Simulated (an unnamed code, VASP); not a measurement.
One calculation of TiP, two programs

```
Ti P
1.0
     0.00000    2.77377    2.77377
     2.77377    0.00000    2.77377
     2.77377    2.77377    0.00000
Ti P
1 1
Direct
  0.00000 0.00000 0.00000
  0.25000 0.25000 0.25000
```

Alike in both runs: task single point; functional PBE; k mesh 8 × 8 × 8; occupations gaussian, width 0.05 eV; no spin polarisation.

|  | VASP | unnamed code |
| --- | --- | --- |
| version | VASP 6.6.1 | unnamed code |
| potentials or method | VASP PAW PBE potentials, release 64 (Ti_sv, P) | scalar-relativistic, plane waves, PAW |
| plane-wave cutoff (eV) | 500 | 420 |
| valence electrons in the cell | 17 | 17 |

```csv
,VASP,unnamed code,unnamed code less VASP
gap on the k mesh at the Fermi level (eV),none,none,-
pressure (GPa),0.2,0.2,-0.07
```

A gap of «none» marks a metal or a gap that the smearing closes. The functional is the same, so the differences come from potentials, cutoffs and numerics.

Cost of the runs:

- unnamed code: 0.99 s of wall time on 2 threads of an Arm Neoverse V1, started by `dft run input.yaml --threads 2 --pin off --max-ram 2662MiB --backend cpu --events-out ev --progress --plain --runs-dir out`.

Each run was timed once on a shared host, so it is rough. A run may also have computed things that aren't shown. The unnamed code was a development build. These times show the scale of the cost.
